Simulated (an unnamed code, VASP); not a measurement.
ZrO2: VASP beside the unnamed code

```
Zr O
1.0
     0.21151    2.68629    2.68629
     2.68629    0.21151    2.68629
     2.68629    2.68629    0.21151
Zr O
1 2
Direct
  0.00000 0.00000 0.00000
  0.24794 0.24794 0.24794
  0.75206 0.75206 0.75206
```

Alike in both runs: functional PBEsol; k mesh 8 × 8 × 8; occupations gaussian, width 0.05 eV; no spin polarisation.

The unnamed code relaxed the structure, and its values are those at the end. VASP's run is a single point on that final structure, the one shown.

|  | VASP | unnamed code |
| --- | --- | --- |
| version | VASP 6.6.1 | unnamed code |
| potentials or method | VASP PAW PBE potentials, release 64 (Zr_sv, O), cutoff 600 eV | scalar-relativistic, plane waves, PAW |
| valence electrons in the cell | 24 | 24 |

VASP gave:

```
gap on the k mesh at the Fermi level (eV) : 3.30
least direct gap on the mesh (eV)         : 3.61
pressure (GPa)                            : -9.2
rms of the force components (eV/Å)        : 0.008
```

Q: Estimate the unnamed code's values.

A: gap on the k mesh at the Fermi level (eV): 3.30; least direct gap on the mesh (eV): 3.61; pressure (GPa): -9.4; rms of the force components (eV/Å): 0.000.

VASP's potentials were made for PBE, not for PBEsol. The functional is the same, so the differences come from potentials, cutoffs and numerics. The unnamed code's warnings: stress scf threshold loose.

How long it took:

- unnamed code: 15 s of wall time on 1 thread of an Arm Neoverse N1, started by `dft run input.yaml --threads 1 --pin off --max-ram 2048MiB --backend cpu --events-out ev --progress --plain --runs-dir out`.

Each time is that of a single run on a shared host, so it is rough. The unnamed code's time covers its whole relaxation, of 3 steps. The unnamed code was a development build.
